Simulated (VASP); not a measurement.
Input of a VASP 6.6.1 run:

Contents of INCAR:

```
  ALGO = Normal
  DIPOL = 0.5 0.5 0.381
  EDIFF = 1E-6
  ENCUT = 400
  GGA = PE
  GGA_COMPAT = False
  IDIPOL = 3
  ISIF = 2
  ISMEAR = 0
  IVDW = 12
  LASPH = True
  LCHARG = False
  LDIPOL = True
  LREAL = False
  LWAVE = False
  NBANDS = 33
  NELM = 120
  NELMDL = -8
  PREC = Accurate
  SIGMA = 0.05
```

KPOINTS

```
k-points
0
Gamma
  9 9 1
```

POSCAR

```
TiS2
1.0
    3.3063494837      0.0000000000      0.0000000000
   -1.6531747418      2.8633826467      0.0000000000
    0.0000000000      0.0000000000     23.5434107970
Ti S
2 4
Direct
    0.0000000000      0.0000000000      0.2553236958
    1.3333333333      1.6666666667      0.5073583114
    0.3333333333      0.6666666667      0.3192212686
    0.3333333333      0.6666666667      0.1911362818
    1.0000000000      1.0000000000      0.5715471069
    1.0000000000      1.0000000000      0.4434610697
```

Potentials or basis: VASP PAW PBE potentials, release 64 (Ti_sv, S).

The run is started by

```sh
$ cat potpaw_PBE.64/Ti_sv/POTCAR potpaw_PBE.64/S/POTCAR > POTCAR
$ mpirun -np 1 vasp_std > vasp.out
```

Estimate the largest force.

0.009 eV/Å.

Estimate the band gap on the k mesh.

0.39 eV (least direct gap 0.89 eV).

Predict the dispersion energy per atom.

-0.335 eV.

Forces in eV/Å, atoms in the order of the input:
```
Ti   0.000  0.000  0.000
Ti   0.000  0.000  0.000
S    0.000  0.000  0.007
S    0.000  0.000 -0.009
S    0.000  0.000  0.009
S    0.000  0.000 -0.007
```

Caveat: the cell differs from its parent crystal (layers slid over each other, then relaxed in part).

Time and hardware: the PBE+D3(BJ) single point behind this (6 atoms in its input) took 4.3 min of wall time on one MPI rank of Intel Xeon 8259CL. The host was shared with other jobs.
